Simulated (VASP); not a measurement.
A run of VASP 6.6.1 is set up as follows.

File INCAR:

```
SYSTEM = Re
  PREC = Accurate
  ENCUT = 600
  EDIFF = 1E-6
  ISMEAR = 0
  SIGMA = 0.05
  LREAL = .False.
  LASPH = .True.
  NELM = 120
  ALGO = Normal
  ISIF = 2
  LWAVE = .False.
  LCHARG = .False.
  GGA = PE
  NBANDS = 10
  GGA_COMPAT = .False.
```

KPOINTS

```
Automatic mesh
0
Gamma
  8 8 8
  0 0 0
```

Contents of POSCAR:

```
Re
1.0
   -1.5563996645      1.5563996645      1.5563996645
    1.5563996645     -1.5563996645      1.5563996645
    1.5563996645      1.5563996645     -1.5563996645
Re
1
Direct
    0.0000000000      0.0000000000      0.0000000000
```

Potentials or basis: VASP PAW PBE potentials, release 64 (Re).

Command:

```console
$ cat potpaw_PBE.64/Re/POTCAR > POTCAR
$ mpirun -np 1 vasp_std > vasp.out
```

Task: Estimate the pressure.

Result: -0.3 GPa.

Task: Estimate the band gap on the k mesh.

Result: Zero (an odd number of electrons rules out a gap without spin polarisation).

Caveat: spin-orbit coupling is left out, which moves the levels of the heavy elements.

The PBE single point behind this needed 5.6 s (wall time) on one MPI rank of Intel Xeon (Emerald Rapids). The host was shared, so the time is rough.
